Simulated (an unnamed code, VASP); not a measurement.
**Two plane-wave programs on MgI2**

Contents of POSCAR:

```
MgI2
1.0
    4.1400000000      0.0000000000      0.0000000000
   -2.0700000000      3.5853451717      0.0000000000
    0.0000000000      0.0000000000      6.8800000000
Mg I
1 2
Direct
   -0.1400000000     -0.0700000000      0.0525000000
    0.4733333333      0.7366666667      0.1975000000
    0.6666666667      0.3333333333      0.7500000000
```

File INCAR.step1:

```
SYSTEM = MgI2
  PREC = Accurate
  ENCUT = 520
  ISMEAR = -1
  SIGMA = 0.03
  LREAL = .False.
  LASPH = .True.
  NELM = 100
  NBANDS = 15
  GGA = PE
  ALGO = Normal
  EDIFF = 1E-4
  LWAVE = .True.
  LCHARG = .False.
```

INCAR.step2

```
SYSTEM = MgI2
  PREC = Accurate
  ENCUT = 520
  EDIFF = 1E-8
  ISMEAR = -1
  SIGMA = 0.03
  LREAL = .False.
  LASPH = .True.
  NELM = 100
  ALGO = Normal
  ISIF = 2
  LWAVE = .False.
  LCHARG = .False.
  METAGGA = R2SCAN
  LMIXTAU = .True.
  LEFG = .True.
  NBANDS = 15
  ISTART = 1
```

The input KPOINTS:

```
Automatic mesh
0
Gamma
  7 7 4
  0 0 0
```

Input for the unnamed code:

```yaml
crystal:
  lattice:
    - [4.14, 0.0, 0.0]
    - [-2.07, 3.5853451717, 0.0]
    - [0.0, 0.0, 6.88]
  atoms:
    - { symbol: Mg, position: [-0.14, -0.07, 0.0525] }
    - { symbol: I, position: [0.4733333333, 0.7366666667, 0.1975] }
    - { symbol: I, position: [0.6666666667, 0.3333333333, 0.75] }
kpoints:
  mp_grid: { grid: [7, 7, 4] }
scf:
  occupations: { method: fermi_dirac, width: 0.03 }
hamiltonian:
  xc: r2scan
  pseudopotentials: { kind: paw }
output:
  forces: true
  stress: true
  eigenvalues: true
  efg: { contact_densities: true }
  populations: true
```

Change from the starting cell: shortest bond scaled by 0.58, PAW files.

Alike in both runs: task electric field gradients; functional r2SCAN; k mesh 7 × 7 × 4; occupations fermi-dirac, width 0.03 eV; no spin polarisation.

|  | VASP | unnamed code |
| --- | --- | --- |
| version | VASP 6.6.1 | unnamed code |
| potentials or method | VASP PAW PBE potentials, release 64 (Mg, I) | PAW with the unnamed code's default frozen-core files, scalar-relativistic |
| plane-wave cutoff (eV) | 520 | 500 |
| valence electrons in the cell | 16 | 44 |

VASP gave:

```
gap on the k mesh at the Fermi level (eV)                     : 2.42
pressure (GPa)                                                : 33.1
traceless stress, the component that is largest in VASP (GPa) : -40.71
rms of the force components (eV/Å)                            : 17.446
size of Vzz on the site where it differs most (V/Å²)          : 91.8
```

Problem. Estimate the unnamed code's values.

Solution. gap on the k mesh at the Fermi level (eV): 2.46; pressure (GPa): 32.5; traceless stress, the component that is largest in VASP (GPa): -39.93; rms of the force components (eV/Å): 17.119; size of Vzz on the site where it differs most (V/Å²): 32.3.

VASP's potentials were made for PBE, not for r2SCAN. Atom by atom the forces differ by 0.328 eV/Å (rms over components). Both programs put the cell under a high pressure, so it lies far from rest at this level. VASP's potentials hold 16 valence electrons a cell and the unnamed code's 44, so a difference there can come from the potentials and not from the codes.

Spin-orbit coupling is off throughout.

Run times:

- unnamed code: 27 s of wall time on 1 thread of an Intel Xeon Platinum 8488C (Sapphire Rapids), started by `dft run input.yaml --threads 1 --pin off --max-ram 3072MiB --backend cpu --events-out ev --progress --plain --runs-dir out`.

Each time is that of a single run on a shared host, so it is rough. A time includes anything else that the run computed. The unnamed code was a development build.
